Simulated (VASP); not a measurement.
Set up this calculation in VASP 6.6.1, as the native input.

```yaml
Task: single point
Functional: PBE
Potentials_or_basis: VASP PAW PBE potentials, release 64 (Cs_sv, Pb_d, Br)
Cutoff: 520 eV
k_mesh: 6 × 6 × 6
Occupations: tetrahedron
Spin: no spin polarisation
Dipole_correction: no
Further_INCAR_settings: ALGO = Normal; EDIFF = 1e-06; NBANDS = 30
```

The structure of CsPbBr3 lies in POSCAR:

```
CsPbBr3
1.0
    5.9420818808      0.0000000000      0.0000000000
    0.0000000000      5.9420818808      0.0000000000
    0.0000000000      0.0000000000      5.9420818808
Cs Pb Br
1 1 3
Direct
    0.0000000000      0.0000000000      0.0000000000
    0.5000000000      0.5000000000      0.5000000000
    0.0000000000      0.5000000000      0.5000000000
    0.5000000000      0.0000000000      0.5000000000
    0.5000000000      0.5000000000      0.0000000000
```

The input as run:

INCAR

```
SYSTEM = CsPbBr3
  PREC = Accurate
  ENCUT = 520
  EDIFF = 1E-6
  ISMEAR = -4
  SIGMA = 0.02
  LREAL = .False.
  LASPH = .True.
  NELM = 60
  ALGO = Normal
  ISIF = 2
  LWAVE = .False.
  LCHARG = .False.
  GGA = PE
  NBANDS = 30
```

KPOINTS

```
regular mesh
0
Gamma
  6 6 6
  0 0 0
```

Potentials or basis: VASP PAW PBE potentials, release 64 (Cs_sv, Pb_d, Br).

Run with:

```console
$ cat potpaw_PBE.64/Cs_sv/POTCAR potpaw_PBE.64/Pb_d/POTCAR potpaw_PBE.64/Br/POTCAR > POTCAR
$ mpirun -np 1 vasp_std > vasp.out
```

It gave:

* Pressure: 0.6 GPa
* Band gap on the k mesh: 1.68 eV

Caveat: spin-orbit coupling is left out, which moves the levels of the heavy elements.

Wall time 75 s on 1 thread of Intel Xeon 8481C, with other jobs on the host, peak memory 0.4 GiB.
